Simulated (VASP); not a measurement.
**As: single point with PBE**

The system is As.

```
CELL_PARAMETERS angstrom
1.89022 1.09132 3.36931
-1.89022 1.09132 3.36931
0.00000 -2.18264 3.36931
ATOMIC_POSITIONS crystal
As 0.23022 0.23022 0.23022
As 0.76978 0.76978 0.76978
```

* Program: VASP 6.6.1
* Task: single point
* Functional: PBE
* Potentials or basis: VASP PAW PBE potentials, release 64 (As)
* Cutoff: 500 eV
* k mesh: 8 × 8 × 8
* Occupations: fermi-dirac, width 0.05 eV
* Spin: no spin polarisation

```yaml
Pressure: 3.9 GPa
Largest_force: 0.026 eV/Å
Band_gap_on_the_k_mesh: zero (bands 5 and 6 overlap by 0.43 eV)
```

Forces in eV/Å, atoms in the order of the input:
```
As   0.000  0.000  0.026
As   0.000  0.000 -0.026
```

Stress tensor (GPa, compression positive):
```
3.94 0.00 0.00
0.00 3.94 0.00
0.00 0.00 3.68
```

Levels at points of the mesh, in eV from the Fermi level:
```
           k point  band 3  band 4  band 5  band 6  band 7  band 8
(0.00, 0.00, 0.00)   -2.55   -2.23   -2.23    1.96    2.98    2.98
(0.50, 0.00, 0.00)   -2.74   -2.57   -0.44   -0.44    0.12    0.76
(0.50, 0.50, 0.00)   -6.48   -4.52   -4.44    1.45    5.57    6.60
(0.50, 0.50, 0.50)   -1.87   -1.87   -0.77    0.24    0.24    1.43
```

It took 28 s on 1 thread of Intel Xeon 8481C, with other jobs on the host, peak memory 0.18 GiB.

Caveat: the cell stands under pressure.
